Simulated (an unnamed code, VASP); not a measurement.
**Two plane-wave programs on MgBr2**

The input POSCAR:

```
MgBr2
1.0
    1.8614665449      1.0747182108      6.6330979845
   -1.8614665449      1.0747182108      6.6330979845
    0.0000000000     -2.1494364216      6.6330979845
Mg Br
1 2
Direct
   -0.0000042836     -0.0000042836     -0.0000042836
    0.4168795636      0.4168795636      0.4168795636
    0.2497913868      0.2497913868      0.2497913868
```

INCAR.step1

```
SYSTEM = MgBr2
ALGO     = Normal         ! electronic algorithm
EDIFF    = 1E-4           ! SCF threshold, eV
ENCUT    = 520            ! plane-wave cutoff, eV
GGA      = PE             ! functional
ISMEAR   = 0              ! smearing method
LASPH    = .True.         ! aspherical terms in the spheres
LCHARG   = .False.        ! write CHGCAR
LREAL    = .False.        ! projectors in reciprocal space
LWAVE    = .True.         ! write WAVECAR
NBANDS   = 15             ! bands
NELM     = 100            ! most SCF steps
PREC     = Accurate       ! precision mode
SIGMA    = 0.01           ! smearing width, eV
```

INCAR.step2

```
SYSTEM = MgBr2
ALGO     = Normal         ! electronic algorithm
EDIFF    = 1E-6           ! SCF threshold, eV
ENCUT    = 520            ! plane-wave cutoff, eV
ISIF     = 2              ! what is computed and relaxed
ISMEAR   = 0              ! smearing method
ISTART   = 1            
LASPH    = .True.         ! aspherical terms in the spheres
LCHARG   = .False.        ! write CHGCAR
LMIXTAU  = .True.       
LREAL    = .False.        ! projectors in reciprocal space
LWAVE    = .False.        ! write WAVECAR
METAGGA  = R2SCAN         ! meta-GGA
NBANDS   = 15             ! bands
NELM     = 100            ! most SCF steps
PREC     = Accurate       ! precision mode
SIGMA    = 0.01           ! smearing width, eV
```

KPOINTS

```
k-points
0
Gamma
  8 8 8
  0 0 0
```

Input for the unnamed code:

```yaml
crystal:
  lattice:
    - [1.8614665449, 1.0747182108, 6.6330979845]
    - [-1.8614665449, 1.0747182108, 6.6330979845]
    - [0.0, -2.1494364216, 6.6330979845]
  atoms:
    - { symbol: Mg, position: [-4.2836e-06, -4.2836e-06, -4.2836e-06] }
    - { symbol: Br, position: [0.4168795636, 0.4168795636, 0.4168795636] }
    - { symbol: Br, position: [0.2497913868, 0.2497913868, 0.2497913868] }
kpoints:
  mp_grid: { grid: [8, 8, 8] }
  band_path:
    path:
      - [0.0, 0.0, 0.0]
      - [-0.5, -0.5, -0.5]
      - [-0.5, -0.184167758, -0.815832242]
      - [-0.184167758, 0.184167758, -0.5]
      - [0.0, 0.0, -0.5]
      - [0.0, 0.342083879, -0.342083879]
      - [-0.342083879, 0.0, -0.657916121]
      - [-0.5, 0.0, -0.5]
    npoints: 1
hamiltonian:
  xc: r2scan
scf:
  occupations: { method: fixed }
  n_extra_bands: 4
output:
  forces: true
  stress: true
  eigenvalues: true
```

Alike in both runs: task single point; functional r2SCAN; k mesh 8 × 8 × 8; no spin polarisation.

|  | VASP | unnamed code |
| --- | --- | --- |
| version | VASP 6.6.1 | unnamed code |
| potentials or method | VASP PAW PBE potentials, release 64 (Mg, Br) | plane waves, PAW |
| plane-wave cutoff (eV) | 520 | 500 |
| occupations | gaussian, width 0.01 eV | fixed |
| valence electrons in the cell | 16 | 24 |

The unnamed code gave:

```
gap on the k mesh at the Fermi level (eV) : 4.26
pressure (GPa)                            : 0.7
rms of the force components (eV/Å)        : 0.012
```

Task: What did VASP give for the same quantities?

Result: gap on the k mesh at the Fermi level (eV): 4.24; pressure (GPa): 0.5; rms of the force components (eV/Å): 0.026.

VASP's potentials were made for PBE, not for r2SCAN. Atom by atom the forces differ by 0.014 eV/Å (rms over components). VASP's potentials hold 16 valence electrons a cell and the unnamed code's 24, so a difference there can come from the potentials and not from the codes.
